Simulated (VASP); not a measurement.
MgI2: single point with PBEsol

The system is MgI2.

```xyz
3
Lattice="4.1300 0.0000 0.0000 -2.0650 3.5767 0.0000 0.0000 0.0000 7.0219" Properties=species:S:1:pos:R:3 pbc="T T T"
Mg    0.0000    0.0000    0.0000
I     0.0000    2.3845    1.6690
I     2.0650    1.1922    5.3530
```

```json
{"Program": "VASP 6.6.1", "Task": "single point", "Functional": "PBEsol", "Potentials or basis": "VASP PAW PBE potentials, release 64 (Mg, I)", "Cutoff": "600 eV", "k mesh": "6 × 6 × 4", "Occupations": "gaussian, width 0.01 eV", "Spin": "no spin polarisation", "Dipole correction": "no", "Further INCAR settings": "ALGO = Normal; EDIFF = 1e-06; NBANDS = 15"}
```

* Pressure: 0.0 GPa
* Largest force: 0.006 eV/Å
* Band gap on the k mesh: 3.54 eV (least direct gap 3.69 eV)

Forces on the atoms (eV/Å):
```
Mg   0.000  0.000  0.000
I    0.000  0.000 -0.006
I    0.000  0.000  0.006
```

Levels at points of the mesh, in eV from the valence-band top:
| k point | band 4 | band 5 | band 6 | band 7 | band 8 | band 9 | band 10 | band 11 | band 12 | band 13 |
| --- | --- | --- | --- | --- | --- | --- | --- | --- | --- | --- |
| (0.00, 0.00, 0.00) | -0.36 | -0.36 | -0.06 | 0.00 | 0.00 | 3.69 | 4.75 | 6.73 | 6.73 | 7.28 |
| (0.50, 0.00, 0.00) | -2.88 | -1.80 | -1.31 | -0.86 | -0.42 | 3.64 | 5.27 | 5.46 | 7.03 | 7.83 |
| (0.00, 0.00, 0.50) | -1.38 | -0.29 | -0.29 | -0.08 | -0.08 | 4.64 | 4.81 | 6.58 | 6.58 | 7.86 |
| (0.50, 0.00, 0.50) | -3.19 | -1.18 | -1.17 | -0.78 | -0.61 | 3.54 | 5.15 | 5.56 | 6.03 | 7.71 |

It took 50 s on 1 thread of Intel Xeon 8481C, on a shared host, peak memory 0.27 GiB.

Caveat: the PAW data sets were made with another functional, which shifts forces and pressure a little; spin-orbit coupling is left out, which moves the levels of the heavy elements; this functional lacks dispersion, which binds layers or chains, so the pressure and a relaxed spacing across them are unreliable. A k mesh can miss the band edges.
